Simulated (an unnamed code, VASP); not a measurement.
## Two plane-wave programs on MoS2

```
Mo S
1.0
     3.18388    0.00000    0.00000
    -1.59194    2.75732    0.00000
     0.00000    0.00000   30.57252
Mo S
1 2
Direct
  0.33333 0.66667 0.29438
  0.66667 0.33333 0.34516
  0.66667 0.33333 0.24360
```

Alike in both runs: task single point; functional r2SCAN; k mesh 6 × 6 × 1; no spin polarisation.

|  | VASP | unnamed code |
| --- | --- | --- |
| version | VASP 6.6.1 | unnamed code |
| potentials or method | VASP PAW PBE potentials, release 64 (Mo_sv, S) | plane waves, PAW |
| plane-wave cutoff (eV) | 520 | 500 |
| occupations | gaussian, width 0.01 eV | fixed |
| valence electrons in the cell | 26 | 26 |

|  | VASP | unnamed code | unnamed code less VASP |
| --- | --- | --- | --- |
| gap on the k mesh at the Fermi level (eV) | 1.69 | 1.67 | -0.015 |

VASP's potentials were made for PBE, not for r2SCAN. The unnamed code's warnings: xc potential rough in thin density.

Cost of the runs:

|  | VASP | unnamed code |
| --- | --- | --- |
| wall time | not given | 34 s |
| run on | 1 core | 4 threads |
| processor | Intel Xeon 6975P-C (Granite Rapids) | Arm Neoverse V1 |
| launch command | `mpirun -np 1 vasp_std > vasp.out` | `dft run input.yaml --threads 4 --pin off --max-ram 5529MiB --backend cpu --events-out ev --progress --plain --runs-dir out` |

Each run was timed once on a host shared with other jobs, which can slow it. A run may also have computed things that aren't shown. The unnamed code was a development build. These times show the scale of the cost.
